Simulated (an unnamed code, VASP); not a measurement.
TePt: VASP beside the unnamed code

```
Pt Te
1.0
     3.55919    0.00000    0.00000
     0.00000    3.55919    0.00000
     0.00000    0.00000    3.55919
Pt Te
1 1
Direct
  0.00000 0.00000 0.00000
  0.50000 0.50000 0.50000
```

Alike in both runs: task single point; functional PBE; k mesh 5 × 5 × 5; occupations gaussian, width 0.05 eV; collinear spin; Hubbard terms Pt d U = 6.0 eV.

|  | VASP | unnamed code |
| --- | --- | --- |
| version | VASP 6.6.1 | unnamed code |
| potentials or method | VASP PAW PBE potentials, release 64 (Pt, Te), cutoff 500 eV | all-electron LAPW, scalar-relativistic |

|  | VASP | unnamed code | unnamed code less VASP |
| --- | --- | --- | --- |
| gap on the k mesh at the Fermi level (eV) | none | none | - |
| pressure (GPa) | -11.5 | -7.8 | +3.74 |
| net moment per atom (μB) | 0.07 | 0.04 | -0.031 |
| size of the moment on the site where the two differ most (μB) | 0.09 | 0.04 | -0.048 |

Site moments also hang on the region over which each program counts them. The programs project onto different local orbitals, so the same U acts differently, and such runs can settle in different states. A gap of «none» marks a metal or a gap that the smearing closes. The unnamed code ran all-electron here, and VASP with PAW potentials.

Neither program's run includes spin-orbit coupling. Noted on the unnamed code's run: the k mesh is thin for a metal, which can move the energy by tens of meV per atom; U is the effective U less J, on atomic orbitals that reach past the spheres.

How long it took:

- unnamed code: 19 s of wall time on 1 thread of an Arm Neoverse V2, started by `dft run input.yaml --threads 1 --pin off --max-ram 3072MiB --backend cpu --events-out ev --progress --plain --runs-dir out`.

Each run was timed once on a shared host, so it is rough. A run may also have computed things that aren't shown. The unnamed code was a development build.
